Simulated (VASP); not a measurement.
Runs of VASP 6.6.1 on CoSi2 (fluorite type). The structure is that of space group Fm-3m (No. 225), or close to it. The cells are those of the table. 

```csv
task,cell,gap on the mesh (eV),pressure (GPa)
single point,"a = 3.680 Å, angles 60.0°, 3 atoms",none,13.9
single point,"a = 3.756 Å, angles 60.0°, 3 atoms",none,0.1
single point,"a = 3.367 Å, angles 60.0°, 3 atoms",none,130.9
single point,"a = 3.487 Å, angles 60.0°, 3 atoms",none,71.1
relaxation of cell and atoms,"relaxed from a = 3.743 Å, angles 60.0°, 3 atoms",none,0.0
single point,"a = 3.203 Å, angles 60.0°, 3 atoms",none,(a)
single point,"a = 3.600 Å, angles 60.0°, 3 atoms",none,(b)
```

Alike in all rows: level PBEsol; potentials or basis VASP PAW PBE potentials, release 64 (Co, Si); no spin polarisation; k mesh 11 × 11 × 11; cutoff (eV) 600; smearing fermi-dirac 0.1 eV.

**Question.** Estimate the missing entries.

**Answer.** (a) 259.9; (b) 33.2.

Caveats: the PAW data sets were made with another functional, which shifts forces and pressure a little; the run has no spin polarisation; the cell stands under pressure (at least some runs).

A gap of «none» marks levels without a gap at the run's occupations.

Wall-clock times with 3 atoms in the input: PBEsol single point (6 runs), 33 to 73 s each; PBEsol cell relaxation, 90 s. They ran on one MPI rank of Intel Xeon 8259CL. Launch command: `mpirun -np 1 vasp_std > vasp.out`. The times give a sense of scale, and aren't a controlled comparison. The hosts were shared, so the times are rough.
